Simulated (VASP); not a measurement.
# InAs in VASP: a series of runs, part 3 of 3

VASP 6.6.1.

**6. Single point, PBE+D3(BJ) (layers slid over each other)**

INCAR

```
SYSTEM = InAs
ALGO = Normal
DIPOL = 0.5 0.5 0.380
EDIFF = 1E-6
ENCUT = 400
GGA = PE
GGA_COMPAT = .FALSE.
IDIPOL = 3
ISIF = 2
ISMEAR = 0
IVDW = 12
LASPH = .TRUE.
LCHARG = .FALSE.
LDIPOL = .TRUE.
LREAL = .FALSE.
LWAVE = .FALSE.
NBANDS = 26
NELM = 120
NELMDL = -8
PREC = Accurate
SIGMA = 0.05
```

KPOINTS

```
k-points
0
G
  6 6 1
  0 0 0
```

POSCAR

```
InAs
1.0
    4.3353547912      0.0000000000      0.0000000000
   -2.1676773956      3.7545273836      0.0000000000
    0.0000000000      0.0000000000     18.8390652132
In As
2 2
Direct
    0.3333333333      0.6666666667      0.2744049425
    1.2222222222     -0.2222222222      0.5201460424
    0.6666666667      0.3333333333      0.2388653550
    0.8888888889      0.1111111111      0.4846064549
```

Potentials or basis: VASP PAW PBE potentials, release 64 (In_d, As).

Launch:

```sh
> cat potpaw_PBE.64/In_d/POTCAR potpaw_PBE.64/As/POTCAR > POTCAR
> mpirun -np 1 vasp_std > vasp.out
```

OUTCAR:

```text
SYSTEM = InAs
   EDIFF = 1E-6
   ENCUT = 400
   GGA = PE
   ISIF = 2
   ISMEAR = 0
   IVDW = 12
   LASPH = .TRUE.
   LREAL = .FALSE.
   NELM = 120
   NELMDL = -8
   PREC = Accurate
 IVDW          = 12

 ion  position               nearest neighbor table
   1  0.333  0.667  0.274-   3 2.59   3 2.59   3 2.59
   2  0.222  0.778  0.520-   4 2.59   4 2.59   4 2.59
   3  0.667  0.333  0.239-   1 2.59   1 2.59   1 2.59
   4  0.889  0.111  0.485-   2 2.59   2 2.59   2 2.59

  LATTYP: Found a hexagonal cell.
 ALAT       =     4.3353547912
 C/A-ratio  =     4.3454494777

  Lattice vectors:

 A1 = (   4.3353547912,   0.0000000000,   0.0000000000)
 A2 = (  -2.1676773956,   3.7545273836,   0.0000000000)
 A3 = (   0.0000000000,   0.0000000000,  18.8390652132)

Analysis of symmetry for initial positions (statically):
=====================================================================
 Subroutine PRICEL returns:
 Original cell was already a primitive cell.

 Routine SETGRP: Setting up the symmetry group for a
 hexagonal supercell.

 Subroutine GETGRP returns: Found  2 space group operations
 (whereof  2 operations were pure point group operations)
 out of a pool of 24 trial point group operations.

The static configuration has the point symmetry C_1h.

Analysis of symmetry for dynamics (positions and initial velocities):
=====================================================================
 Subroutine PRICEL returns:
 Original cell was already a primitive cell.

 Routine SETGRP: Setting up the symmetry group for a
 hexagonal supercell.

 Subroutine GETGRP returns: Found  2 space group operations
 (whereof  2 operations were pure point group operations)
 out of a pool of 24 trial point group operations.

The dynamic configuration has the point symmetry C_1h.

 Subroutine INISYM returns: Found  2 space group operations
 (whereof  2 operations are pure point group operations),
[... 111 lines left out ...]
  Thomas-Fermi vector in A             =   1.909129
   LORBIT       =      0    0 simple, 1 ext, 2 COOP (PROOUT), +10 PAW based schemes
   GGA     = PE    functional components
   LHFCALC =     F    Hartree Fock is set to
   AEXX    =    0.0000 exact exchange contribution
   IVDW    =    12    specifies the selected vdW correction
   LEPSILON=     F    determine dielectric tensor
   LRPA    =     F    only Hartree local field effects (RPA)
 non-spin polarized calculation
 Gauss-broadening in eV      SIGMA  =   0.05
  energy-cutoff  :      400.00
  volume of cell :      306.65
 maximum number of plane-waves:      5613
   NGX = 15   NGY = 15   NGZ = 61

 number of electron      36.0000002 magnetization

 dipolmoment           0.000000      0.000000     -0.153211 electrons x Angstroem

 Free energy of the ion-electron system (eV)
  ---------------------------------------------------
  ext. energy  EPLUGINS =         0.00000000
  ---------------------------------------------------
  free energy    TOTEN  =       -13.83776465 eV

  energy without entropy =      -13.83719402  energy(sigma->0) =      -13.83747934

 E-fermi :  -1.3065     XC(G=0):  -4.1951

 val. band max:       -1.3726797370   @ k =   0.0000   0.0000   0.0000
 cond. band min:      -1.2538594741   @ k =   0.0000   0.0000   0.0000
 fundamental gap:      0.1188202629
 Fermi energy:        -1.3065445283

 k-point     1 :       0.0000    0.0000    0.0000
  band No.  band energies     occupation
      1     -16.2201      2.00000
      2     -16.1064      2.00000
      3     -16.1062      2.00000
      4     -16.0211      2.00000
      5     -16.0203      2.00000
      6     -15.4591      2.00000
[... 366 lines left out ...]
     25       4.3733      0.00000
     26       4.8436      0.00000

------------------------ aborting loop because EDIFF is reached ----------------------------------------

 vacuum level on the upper side and lower side of the slab       (xc-potential included)        -0.833         0.813

 Edisp (eV)   -0.70797

 E8    (eV) :    -0.3364

  FORCE on cell =-STRESS in cart. coord.  units (eV):
  Direction    XX          YY          ZZ          XY          YZ          ZX
  --------------------------------------------------------------------------------------
  -------------------------------------------------------------------------------------
  Total      -0.04072    -0.08006    -0.60013    -0.03407    -0.01441     0.02496
  in kB      -0.21277    -0.41832    -3.13557    -0.17801    -0.07528     0.13039
  external pressure =       -1.26 kB  Pullay stress =        0.00 kB

 VOLUME and BASIS-vectors are now :
 -----------------------------------------------------------------------------
  energy-cutoff  :      400.00
  volume of cell :      306.65
      direct lattice vectors                 reciprocal lattice vectors
     4.335354791  0.000000000  0.000000000     0.230661629  0.133172554  0.000000000
    -2.167677396  3.754527384  0.000000000     0.000000000  0.266345108  0.000000000
     0.000000000  0.000000000 18.839065213     0.000000000  0.000000000  0.053081190

 POSITION                                       TOTAL-FORCE (eV/Angst)
 -----------------------------------------------------------------------------------
     -0.00000      2.50302      5.16953         0.017933     -0.010354      0.135843
     -0.72256      2.92019      9.79907        -0.020297      0.011719     -0.011032
      2.16768      1.25151      4.50000        -0.023770      0.013724      0.001900
      3.61280      0.41717      9.12953         0.026134     -0.015089     -0.126711
 -----------------------------------------------------------------------------------
    total drift:                                0.000334     -0.000193     -0.001383

  FREE ENERGIE OF THE ION-ELECTRON SYSTEM (eV)
  ---------------------------------------------------
  free  energy   TOTEN  =       -14.5457344146 eV

  energy  without entropy=      -14.5451637874  energy(sigma->0) =      -14.54544910

 vacuum level on the upper side and lower side of the slab         2.341         4.068
```

OSZICAR:

```text
N       E                     dE             d eps       ncg     rms          rms(c)
DAV:   1     0.250637838162E+03    0.25064E+03   -0.13111E+04   732   0.949E+02
DAV:   2     0.100483416615E+02   -0.24059E+03   -0.23526E+03   766   0.268E+02
DAV:   3    -0.138207569735E+02   -0.23869E+02   -0.23742E+02   842   0.111E+02
[... 18 lines left out ...]
DAV:  22    -0.138377489961E+02   -0.29772E-04   -0.14885E-06   668   0.633E-03    0.649E-04
DAV:  23    -0.138377602291E+02   -0.11233E-04   -0.68095E-07   596   0.275E-03    0.124E-03
DAV:  24    -0.138377631664E+02   -0.29373E-05   -0.16084E-07   526   0.250E-03    0.440E-04
DAV:  25    -0.138377643386E+02   -0.11721E-05   -0.76826E-08   530   0.971E-04    0.319E-04
DAV:  26    -0.138377646492E+02   -0.31065E-06   -0.20357E-08   598   0.720E-04
   1 F= -.14545734E+02 E0= -.14545449E+02  d E =-.570627E-03
```

stdout:

```text
POSCAR found type information on POSCAR InAs
 POSCAR found :  2 types and       4 ions
 scaLAPACK will be used
 LDA part: xc-table for (Slater+PW92), standard interpolation
 POSCAR, INCAR and KPOINTS ok, starting setup
 FFT: planning ... GRIDC
 FFT: planning ... GRID_SOFT
 FFT: planning ... GRID
 WAVECAR not read
 entering main loop
```

Run time: 2.2 min. Hardware: 1 thread of Intel Xeon (Emerald Rapids), shared host; peak memory 0.33 GiB.

Results:

| Quantity | Value |
| --- | --- |
| Free energy | -14.5457 eV |
| Largest force | 0.137 eV/Å |
| Band gap on the k mesh | 0.12 eV |
| Dispersion energy per atom | -0.177 eV |

Forces in eV/Å, atoms in the order of the input:
```
In   0.018 -0.010  0.136
In  -0.020  0.012 -0.011
As  -0.024  0.014  0.002
As   0.026 -0.015 -0.127
```

Levels at points of the mesh, in eV from the valence-band top:
```tsv
k point	band 15	band 16	band 17	band 18	band 19	band 20	band 21	band 22
(0.00, 0.00, 0.00)	-0.78	-0.77	0.00	0.00	0.12	0.86	2.42	3.92
(0.50, 0.00, 0.00)	-2.01	-1.31	-1.22	-0.49	0.92	1.58	2.09	2.81
(0.50, 0.50, 0.00)	-2.02	-1.31	-1.23	-0.45	0.87	1.56	2.16	2.86
```

Caveat: the cell differs from its parent crystal (layers slid over each other); semilocal functionals underestimate gaps, and a narrow one can read as zero; spin-orbit coupling is left out, which moves the levels of the heavy elements.

**7. The runs side by side**

| cell | gap on the mesh (eV) | largest force (eV/Å) |
| --- | --- | --- |
| as given, atomic positions A | 0.08 | 0.12 |
| as given, atomic positions B | 0.07 | 0.17 |
| as given, atomic positions C | 0.19 | 0.21 |
| as given, atomic positions D | 0.07 | 0.30 |
| as given, atomic positions E | 0.12 | 0.14 |

Alike in all rows: task single point; level PBE+D3(BJ); potentials or basis VASP PAW PBE potentials, release 64 (In_d, As); no spin polarisation; k mesh 6 × 6 × 1; cutoff (eV) 400; smearing gaussian 0.05 eV.

Caveats: semilocal functionals underestimate gaps, and a narrow one can read as zero; spin-orbit coupling is left out, which moves the levels of the heavy elements.

Absolute energies hang on the potentials; compare differences alone.
